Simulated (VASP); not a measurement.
A run of VASP 6.6.1 is set up as follows.

Contents of INCAR:

```
SYSTEM = Ge
PREC = Accurate ; ENCUT = 500
EDIFF = 1E-6 ; ISMEAR = 0
SIGMA = 0.01 ; LREAL = .FALSE.
LASPH = .TRUE. ; NELM = 120
ALGO = Normal ; ISIF = 2
LWAVE = .FALSE. ; LCHARG = .FALSE.
GGA = PE ; NBANDS = 21
GGA_COMPAT = .FALSE.
```

KPOINTS

```
regular mesh
0
G
  12 12 12
  0 0 0
```

Contents of POSCAR:

```
Ge
1.0
    0.0000000000      2.8805073882      2.8805073882
    2.8805073882      0.0000000000      2.8805073882
    2.8805073882      2.8805073882      0.0000000000
Ge
2
Direct
    0.0000000000      0.0000000000      0.0000000000
    0.2500000000      0.2500000000      0.2500000000
```

Potentials or basis: VASP PAW PBE potentials, release 64 (Ge_d).

The run is started by

```sh
$ cat potpaw_PBE.64/Ge_d/POTCAR > POTCAR
$ mpirun -np 1 vasp_std > vasp.out
```

Problem. Predict the band gap on the k mesh.

Solution. Zero (filled and empty bands touch).

Problem. What does it give for the pressure?

Solution. -0.1 GPa.

Caveat: semilocal functionals underestimate gaps, and a narrow one can read as zero.

The PBE single point behind this (2 atoms in its input) took 69 s of wall time on one MPI rank of Intel Xeon (Emerald Rapids). The host was shared, so the time is rough.
